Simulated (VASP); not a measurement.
# Cr (Im-3m) in VASP: further runs

Cr is run at these levels: LDA; tasks: electric field gradients, density of states.

All numbers are computed with VASP 6.6.1; they aren't measurements. Logs are shortened: lines on timing, memory, paths and dates and some standing lists are left out, and cuts for length are marked.

### 1 The cell of the first run

Symmetry: Im-3m, No. 229, cubic system. Conventional cell: a = 2.788 Å, b = 2.788 Å, c = 2.788 Å, α = 90.00°, β = 90.00°, γ = 90.00°. Within 3.2 Å of Cr (site symmetry m-3m) lie 14 Cr at 2.41 to 2.79 Å.

### 2 Electric field gradients, LDA

Contents of INCAR:

```
SYSTEM = Cr
  PREC = Accurate
  ENCUT = 520
  EDIFF = 1E-8
  ISMEAR = 0
  SIGMA = 0.05
  LREAL = .FALSE.
  LASPH = .TRUE.
  NELM = 80
  ALGO = Fast
  ISIF = 2
  LWAVE = .FALSE.
  LCHARG = .FALSE.
  GGA = CA
  LEFG = .TRUE.
  NBANDS = 12
```

Contents of KPOINTS:

```
Automatic mesh
0
G
  22 22 22
  0 0 0
```

Contents of POSCAR:

```
Cr
1.0
   -1.3942323889      1.3942323889      1.3942323889
    1.3942323889     -1.3942323889      1.3942323889
    1.3942323889      1.3942323889     -1.3942323889
Cr
1
Direct
    0.0000000000      0.0000000000      0.0000000000
```

Potentials or basis: VASP PAW LDA potentials, release 64 (Cr_pv).

Launch:

```bash
$ cat potpaw_LDA.64/Cr_pv/POTCAR > POTCAR
$ mpirun -np 1 vasp_std > vasp.out
```

OUTCAR:

```text
SYSTEM = Cr
   PREC = Accurate
   ENCUT = 520
   EDIFF = 1E-8
   ISMEAR = 0
   LREAL = .FALSE.
   LASPH = .TRUE.
   NELM = 80
   ISIF = 2
   GGA = CA

 ion  position               nearest neighbor table
   1  0.000  0.000  0.000-

  LATTYP: Found a body centered cubic cell.
 ALAT       =     2.7884647778

  Lattice vectors:

 A1 = (  -1.3942323889,   1.3942323889,   1.3942323889)
 A2 = (   1.3942323889,  -1.3942323889,   1.3942323889)
 A3 = (   1.3942323889,   1.3942323889,  -1.3942323889)

Analysis of symmetry for initial positions (statically):
=====================================================================
 Subroutine PRICEL returns:
 Original cell was already a primitive cell.

 Routine SETGRP: Setting up the symmetry group for a
 body centered cubic supercell.

 Subroutine GETGRP returns: Found 48 space group operations
 (whereof 48 operations were pure point group operations)
 out of a pool of 48 trial point group operations.

The static configuration has the point symmetry O_h .

Analysis of symmetry for dynamics (positions and initial velocities):
=====================================================================
 Subroutine PRICEL returns:
 Original cell was already a primitive cell.

 Routine SETGRP: Setting up the symmetry group for a
 body centered cubic supercell.

 Subroutine GETGRP returns: Found 48 space group operations
 (whereof 48 operations were pure point group operations)
 out of a pool of 48 trial point group operations.

The dynamic configuration has the point symmetry O_h .

 Subroutine INISYM returns: Found 48 space group operations
 (whereof 48 operations are pure point group operations),
 and found     1 'primitive' translations

----------------------------------------------------------------------------------------

                                     Primitive cell

  volume of cell :      10.8409

  direct lattice vectors                    reciprocal lattice vectors
    -1.394232389  1.394232389  1.394232389     0.000000000  0.358620273  0.358620273
     1.394232389 -1.394232389  1.394232389     0.358620273  0.000000000  0.358620273
     1.394232389  1.394232389 -1.394232389     0.358620273  0.358620273  0.000000000

  length of vectors
[... 122 lines left out ...]
 Free energy of the ion-electron system (eV)
  ---------------------------------------------------
  ext. energy  EPLUGINS =         0.00000000
  ---------------------------------------------------
  free energy    TOTEN  =       -10.62727794 eV

  energy without entropy =      -10.62600233  energy(sigma->0) =      -10.62664014

 E-fermi :  11.7389     XC(G=0): -14.3778

 val. band max:       11.7276759009   @ k =  -0.1818   0.2273   0.0909
 cond. band min:      11.7460410421   @ k =  -0.4091   0.4545   0.2727
 fundamental gap:      0.0183651413
 Fermi energy:        11.7389175328

 k-point     1 :       0.0000    0.0000    0.0000
  band No.  band energies     occupation
      1     -30.5145      2.00000
      2     -30.5145      2.00000
      3     -30.5145      2.00000
      4       3.7273      2.00000
      5      10.7236      2.00000
      6      10.7236      2.00000
      7      10.7236      2.00000
      8      12.9020      0.00000
      9      12.9020      0.00000
     10      17.1139      0.00000
     11      34.5540      0.00000
     12      34.5540      0.00000
[... 331 lines left out ...]
 k-point    24 :       0.1364    0.0909    0.0000
  band No.  band energies     occupation
      1     -30.9146      2.00000
      2     -30.6167      2.00000
      3     -30.5455      2.00000
      4       5.3926      2.00000
      5      10.1813      2.00000
      6      10.3226      2.00000
      7      12.0146      0.00000
      8      12.4131      0.00000
      9      13.0493      0.00000
     10      17.1138      0.00000
     11      31.6130      0.00000
     12      32.9372      0.00000

 [... further k-points ...]
[... 5 lines left out ...]
  --------------------------------------------------------------------------------------
  -------------------------------------------------------------------------------------
  Total        0.0042116      0.0042116      0.0042116     -0.0000000     -0.0000000      0.0000000
  in kB        0.6224284      0.6224284      0.6224284     -0.0000000     -0.0000000      0.0000000
  external PRESSURE =       0.6224284 kB  Pullay stress =       0.0000000 kB

 VOLUME and BASIS-vectors are now :
 -----------------------------------------------------------------------------
  energy-cutoff  :      520.00
  volume of cell :       10.84
      direct lattice vectors                 reciprocal lattice vectors
    -1.394232389  1.394232389  1.394232389     0.000000000  0.358620273  0.358620273
     1.394232389 -1.394232389  1.394232389     0.358620273  0.000000000  0.358620273
     1.394232389  1.394232389 -1.394232389     0.358620273  0.358620273  0.000000000

 POSITION                                       TOTAL-FORCE (eV/Angst)
 -----------------------------------------------------------------------------------
      0.00000      0.00000      0.00000        -0.000000     -0.000000     -0.000000
 -----------------------------------------------------------------------------------
    total drift:                                0.000000     -0.000000      0.000000

  FREE ENERGIE OF THE ION-ELECTRON SYSTEM (eV)
  ---------------------------------------------------
  free  energy   TOTEN  =       -10.6272779385 eV

  energy  without entropy=      -10.6260023340  energy(sigma->0) =      -10.62664014

 Electric field gradients (V/A^2)
---------------------------------------------------------------------
 ion       V_xx      V_yy      V_zz      V_xy      V_xz      V_yz
---------------------------------------------------------------------
   1      -0.000     0.000    -0.000     0.003     0.003     0.003
---------------------------------------------------------------------

 Electric field gradients after diagonalization (V/A^2)
 (convention: |V_zz| > |V_xx| > |V_yy|)
----------------------------------------------------------------------
 ion       V_xx      V_yy      V_zz     asymmetry (V_yy - V_xx)/ V_zz
----------------------------------------------------------------------
   1      -0.003    -0.003     0.005       0.000
----------------------------------------------------------------------

           NMR quadrupolar parameters

 Cq : quadrupolar parameter    Cq=e*Q*V_zz/h
 eta: asymmetry parameters     (V_yy - V_xx)/ V_zz
 Q  : nuclear electric quadrupole moment in mb (millibarn)
----------------------------------------------------------------------
 ion       Cq(MHz)       eta       Q (mb)
----------------------------------------------------------------------
   1       0.000       0.000       1.000
----------------------------------------------------------------------
```

Run time: 83 s. Hardware: 1 thread of AMD EPYC 7R43 (Zen 3), shared host; peak memory 0.11 GiB.

Results:

- Free energy: -10.6273 eV
- Pressure: 0.1 GPa
- Band gap on the k mesh: zero (band 6 reaches 14.43 eV, above the bottom of band 7 at 10.72 eV)

Caveat: without QUAD_EFG the Cq values of the log hold for a quadrupole moment of 1 mb, not for the nuclei; the run has no spin polarisation. Spin polarisation is off, so any magnetic state and its effect on volume and gap are missing.

### 3 Electric field gradients, LDA

This run uses another cell than the first one, of 11.99 Å³/atom, 1.106 times its volume.

Contents of INCAR:

```
PREC = Accurate ; ENCUT = 520
EDIFF = 1E-8 ; ISMEAR = 0
SIGMA = 0.05 ; LREAL = F
LASPH = T ; NELM = 60
ALGO = Fast ; ISIF = 2
LWAVE = F ; LCHARG = F
LEFG = T ; NBANDS = 12
```

Contents of KPOINTS:

```
Automatic mesh
0
Gamma
  22 22 22
```

Contents of POSCAR:

```
Cr
1.0
   -1.4419500000      1.4419500000      1.4419500000
    1.4419500000     -1.4419500000      1.4419500000
    1.4419500000      1.4419500000     -1.4419500000
Cr
1
Direct
    0.0000000000      0.0000000000      0.0000000000
```

Potentials or basis: VASP PAW LDA potentials, release 64 (Cr_pv).

Launch:

```bash
$ cat potpaw_LDA.64/Cr_pv/POTCAR > POTCAR
$ mpirun -np 1 vasp_std > vasp.out
```

OUTCAR:

```text
PREC = Accurate
   ENCUT = 520
   EDIFF = 1E-8
   ISMEAR = 0
   LREAL = F
   LASPH = T
   NELM = 60
   ISIF = 2

 ion  position               nearest neighbor table
   1  0.000  0.000  0.000-

  LATTYP: Found a body centered cubic cell.
 ALAT       =     2.8839000000

  Lattice vectors:

 A1 = (  -1.4419500000,   1.4419500000,   1.4419500000)
 A2 = (   1.4419500000,  -1.4419500000,   1.4419500000)
 A3 = (   1.4419500000,   1.4419500000,  -1.4419500000)

Analysis of symmetry for initial positions (statically):
=====================================================================
 Subroutine PRICEL returns:
 Original cell was already a primitive cell.

 Routine SETGRP: Setting up the symmetry group for a
 body centered cubic supercell.

 Subroutine GETGRP returns: Found 48 space group operations
 (whereof 48 operations were pure point group operations)
 out of a pool of 48 trial point group operations.

The static configuration has the point symmetry O_h .

Analysis of symmetry for dynamics (positions and initial velocities):
=====================================================================
 Subroutine PRICEL returns:
 Original cell was already a primitive cell.

 Routine SETGRP: Setting up the symmetry group for a
 body centered cubic supercell.

 Subroutine GETGRP returns: Found 48 space group operations
 (whereof 48 operations were pure point group operations)
 out of a pool of 48 trial point group operations.

The dynamic configuration has the point symmetry O_h .

[... 152 lines left out ...]
 k-point     1 :       0.0000    0.0000    0.0000
  band No.  band energies     occupation
      1     -32.1288      2.00000
      2     -32.1288      2.00000
      3     -32.1288      2.00000
      4       2.6056      2.00000
      5       9.3839      2.00000
      6       9.3839      2.00000
      7       9.3839      2.00000
      8      11.2841      0.00000
      9      11.2841      0.00000
     10      15.5710      0.00000
     11      32.3131      0.00000
     12      32.3131      0.00000
[... 331 lines left out ...]
 k-point    24 :       0.1364    0.0909    0.0000
  band No.  band energies     occupation
      1     -32.4185      2.00000
      2     -32.2041      2.00000
      3     -32.1510      2.00000
      4       4.1477      2.00000
      5       8.9173      2.00000
      6       9.0399      2.00000
      7      10.5025      0.00000
      8      10.8692      0.00000
      9      11.4064      0.00000
     10      15.5708      0.00000
     11      28.9988      0.00000
     12      30.3258      0.00000

 [... further k-points ...]
[... 5 lines left out ...]
  --------------------------------------------------------------------------------------
  -------------------------------------------------------------------------------------
  Total       -1.8370816     -1.8370816     -1.8370816      0.0000000      0.0000000      0.0000000
  in kB     -245.4304416   -245.4304416   -245.4304416      0.0000000      0.0000000      0.0000000
  external PRESSURE =    -245.4304416 kB  Pullay stress =       0.0000000 kB

 VOLUME and BASIS-vectors are now :
 -----------------------------------------------------------------------------
  energy-cutoff  :      520.00
  volume of cell :       11.99
      direct lattice vectors                 reciprocal lattice vectors
    -1.441950000  1.441950000  1.441950000     0.000000000  0.346752661  0.346752661
     1.441950000 -1.441950000  1.441950000     0.346752661  0.000000000  0.346752661
     1.441950000  1.441950000 -1.441950000     0.346752661  0.346752661  0.000000000

 POSITION                                       TOTAL-FORCE (eV/Angst)
 -----------------------------------------------------------------------------------
      0.00000      0.00000      0.00000        -0.000000      0.000000     -0.000000
 -----------------------------------------------------------------------------------
    total drift:                                0.000000     -0.000000      0.000000

  FREE ENERGIE OF THE ION-ELECTRON SYSTEM (eV)
  ---------------------------------------------------
  free  energy   TOTEN  =       -10.5315503726 eV

  energy  without entropy=      -10.5300581070  energy(sigma->0) =      -10.53080424

 Electric field gradients (V/A^2)
---------------------------------------------------------------------
 ion       V_xx      V_yy      V_zz      V_xy      V_xz      V_yz
---------------------------------------------------------------------
   1       0.000     0.000    -0.000    -0.002    -0.002    -0.002
---------------------------------------------------------------------

 Electric field gradients after diagonalization (V/A^2)
 (convention: |V_zz| > |V_xx| > |V_yy|)
----------------------------------------------------------------------
 ion       V_xx      V_yy      V_zz     asymmetry (V_yy - V_xx)/ V_zz
----------------------------------------------------------------------
   1       0.002     0.002    -0.005       0.000
----------------------------------------------------------------------

           NMR quadrupolar parameters

 Cq : quadrupolar parameter    Cq=e*Q*V_zz/h
 eta: asymmetry parameters     (V_yy - V_xx)/ V_zz
 Q  : nuclear electric quadrupole moment in mb (millibarn)
----------------------------------------------------------------------
 ion       Cq(MHz)       eta       Q (mb)
----------------------------------------------------------------------
   1      -0.000       0.000       1.000
----------------------------------------------------------------------
```

stdout:

```text
POSCAR found type information on POSCAR Cr
 POSCAR found :  1 types and       1 ions
 scaLAPACK will be used
 LDA part: xc-table for (Slater(with rela. corr.)+CA(PZ))
 , standard interpolation
 POSCAR, INCAR and KPOINTS ok, starting setup
 FFT: planning ... GRIDC
 FFT: planning ... GRID_SOFT
 FFT: planning ... GRID
 WAVECAR not read
 entering main loop
WARNING in EDDRMM: call to ZHEGV failed, returncode =   8  4     10
WARNING in EDDRMM: call to ZHEGV failed, returncode =   6  3     10
WARNING in EDDRMM: call to ZHEGV failed, returncode =   6  3     10
WARNING in EDDRMM: call to ZHEGV failed, returncode =   8  4     10
 num prob  num prob  num prob  num prob  num prob  num prob  num prob WARNING in EDDRMM: call to ZHEGV failed, returncode =   6  3      9
WARNING in EDDRMM: call to ZHEGV failed, returncode =   8  4     10
 num prob  num prob RMM:  14    -0.105315503511E+02   -0.21929E-07   -0.52841E-07  7436   0.965E-03    0.306E-04
WARNING in EDDRMM: call to ZHEGV failed, returncode =   6  3     12
 num prob  num prob  num prob  num prob  num prob  num prob  num prob  num prob  num prob  num prob  num prob  num prob RMM:  15    -0.105315503730E+02   -0.21905E-07   -0.69173E-08  6151   0.393E-03    0.107E-04
 num prob  num prob  num prob WARNING in EDDRMM: call to ZHEGV failed, returncode =   8  4     10
 num prob  num prob RMM:  16    -0.105315503726E+02    0.36789E-09   -0.27001E-08  5062   0.203E-03
ion   1
```

It took 80 s on 1 thread of AMD EPYC 7R43 (Zen 3), shared host; peak memory 0.12 GiB.

Results:

```
Free energy            : -10.5316 eV
Pressure               : -24.5 GPa
Band gap on the k mesh : zero (band 6 reaches 12.60 eV, above the bottom of band 7 at 9.38 eV)
```

Caveat: without QUAD_EFG the Cq values of the log hold for a quadrupole moment of 1 mb, not for the nuclei; the run has no spin polarisation. Spin polarisation is off, so any magnetic state and its effect on volume and gap are missing.

(Part 1 of 2 ends here.)
